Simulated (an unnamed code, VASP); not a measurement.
## Ta in VASP and in the unnamed code

The input INCAR:

```
ALGO = Fast
EDIFF = 1E-6
ENCUT = 520
GGA = PS
ISIF = 2
ISMEAR = 0
LASPH = T
LCHARG = T
LELF = T
LREAL = F
LVHAR = T
LWAVE = F
NBANDS = 12
NELM = 100
PREC = Accurate
SIGMA = 0.15
```

The input KPOINTS:

```
k-points
0
Gamma
  20 20 20
```

File POSCAR:

```
Ta
1.0
   -1.5800322441      1.6402286350      1.3941943397
    1.5800322441     -1.6402286350      1.3941943397
    1.5800322441      1.6402286350     -1.3941943397
Ta
1
Direct
    0.0000000000      0.0000000000      0.0000000000
```

Input for the unnamed code:

```yaml
crystal:
  lattice:
    - [-1.5800322441, 1.640228635, 1.3941943397]
    - [1.5800322441, -1.640228635, 1.3941943397]
    - [1.5800322441, 1.640228635, -1.3941943397]
  atoms:
    - { symbol: Ta, position: [0.0, 0.0, 0.0] }
basis:
  ecutwfc: 420
kpoints:
  mp_grid: { grid: [20, 20, 20] }
hamiltonian:
  xc: pbesol
  pseudopotentials: { kind: paw, paw: { folder: soft_1 } }
scf:
  occupations: { method: gaussian, width: 0.15 }
output:
  forces: true
  stress: true
  eigenvalues: true
```

Change from the starting cell: normal strain along x -0.0367, normal strain along z -0.1500.

Alike in both runs: task single point; functional PBEsol; k mesh 20 × 20 × 20; occupations gaussian, width 0.15 eV; no spin polarisation.

```csv
,VASP,unnamed code
version,VASP 6.6.1,unnamed code
potentials or method,"VASP PAW PBE potentials, release 64 (Ta_pv)","scalar-relativistic, plane waves, PAW"
plane-wave cutoff (eV),520,420
valence electrons in the cell,11,13
```

|  | VASP | unnamed code | unnamed code less VASP |
| --- | --- | --- | --- |
| gap on the k mesh at the Fermi level (eV) | none | none | - |
| pressure (GPa) | 64.1 | 63.0 | -1.10 |
| traceless stress, the component that is largest in VASP (GPa) | 18.63 | 18.54 | -0.091 |

VASP's potentials were made for PBE, not for PBEsol, and the unnamed code warns of the same on its side. A gap of «none» marks a metal or a gap that the smearing closes. Both programs put the cell under a high pressure, so it lies far from rest at this level. VASP's potentials hold 11 valence electrons a cell and the unnamed code's 13, so a difference there can come from the potentials and not from the codes.

Spin-orbit coupling is off throughout. Noted on VASP's run: the cell as given lies far from equilibrium.

Time and hardware:

|  | VASP | unnamed code |
| --- | --- | --- |
| wall time | not given | 9.3 s |
| run on | 1 core | 1 thread |
| processor | Intel Xeon Platinum 8559C (Emerald Rapids) | Arm Neoverse V2 |
| launch command | `mpirun -np 1 vasp_std > vasp.out` | `dft run input.yaml --threads 1 --pin off --max-ram 2048MiB --backend cpu --events-out ev --progress --plain --runs-dir out` |

Each time is that of a single run on a shared host, so it is rough. A time includes anything else that the run computed. The unnamed code was a development build. These times show the scale of the cost.
